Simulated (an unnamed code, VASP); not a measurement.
**BN: VASP beside the unnamed code**

File INCAR:

```
PREC     = Accurate       # precision mode
ENCUT    = 600            # plane-wave cutoff, eV
EDIFF    = 1E-6           # SCF threshold, eV
ISMEAR   = 0              # smearing method
SIGMA    = 0.01           # smearing width, eV
LREAL    = False          # projectors in reciprocal space
LASPH    = True           # aspherical terms in the spheres
NELM     = 100            # most SCF steps
ALGO     = Normal         # electronic algorithm
ISIF     = 3              # what is computed and relaxed
LWAVE    = False          # write WAVECAR
LCHARG   = False          # write CHGCAR
GGA      = PE             # functional
IBRION   = 2              # ionic algorithm
NSW      = 80             # ionic steps
EDIFFG   = -0.002         # ionic threshold
```

File KPOINTS:

```
regular mesh
0
Gamma
  12 12 4
```

POSCAR

```
BN
1.0
    2.5040000000      0.0000000000      0.0000000000
   -1.2520000000      2.1685276111      0.0000000000
    0.0000000000      0.0000000000      6.6610000000
B N
2 2
Direct
    0.3333333333      0.6666666667      0.2500000000
    0.6666666667      0.3333333333      0.7500000000
    0.6666666667      0.3333333333      0.2500000000
    0.3333333333      0.6666666667      0.7500000000
```

Input for the unnamed code:

```yaml
crystal:
  lattice:
    - [2.504, 0.0, 0.0]
    - [-1.252, 2.1685276111, 0.0]
    - [0.0, 0.0, 6.661]
  atoms:
    - { symbol: B, position: [0.3333333333, 0.6666666667, 0.25] }
    - { symbol: "N", position: [0.6666666667, 0.3333333333, 0.25] }
    - { symbol: "N", position: [0.3333333333, 0.6666666667, 0.75] }
    - { symbol: B, position: [0.6666666667, 0.3333333333, 0.75] }
scf:
  occupations: { method: fixed }
output:
  forces: true
  stress: true
  eigenvalues: true
  write_density: true
  write_potential: true
  elf: true
  volumetric_format: npy
hamiltonian:
  xc: pbe
kpoints:
  mp_grid: { grid: [12, 12, 4] }
basis:
  ecutwfc: 560
relax:
  f_tol: 0.002
  max_steps: 60
  cell: { stress_tol: 0.005 }
```

Alike in both runs: task relaxation of cell and atoms; functional PBE; k mesh 12 × 12 × 4; no spin polarisation.

|  | VASP | unnamed code |
| --- | --- | --- |
| version | VASP 6.6.1 | unnamed code |
| potentials or method | VASP PAW PBE potentials, release 64 (B, N), cutoff 600 eV | scalar-relativistic, plane waves, PAW |
| occupations | gaussian, width 0.01 eV | fixed |
| valence electrons in the cell | 16 | 16 |

The unnamed code gave:

```
gap on the k mesh at the Fermi level, each at its own relaxed structure (eV) : 4.35
relaxed volume (Å³/atom)                                                     : 11.71
relaxed cell length with the largest relative difference (Å)                 : 8.570
```

Estimate VASP's values.

gap on the k mesh at the Fermi level, each at its own relaxed structure (eV): 4.47; relaxed volume (Å³/atom): 10.45; relaxed cell length with the largest relative difference (Å): 7.650.

One of these differences is far larger than is usual between the two programs; its cause wasn't traced.

Noted on VASP's run: the volume moved by over 15 %.

Cost of the runs:

|  | VASP | unnamed code |
| --- | --- | --- |
| wall time | not given | 18 s |
| run on | 1 core | 4 threads |
| processor | Intel Xeon 6975P-C | Intel Xeon Platinum 8375C (Ice Lake) |
| launch command | `mpirun -np 1 vasp_std > vasp.out` | `dft run input.yaml --threads 4 --pin off --max-ram 8192MiB --backend cpu --events-out ev --progress --plain --runs-dir out` |

Each run was timed once on a shared host, so it is rough. The unnamed code's time covers its whole relaxation, of 18 steps. The unnamed code was a development build.
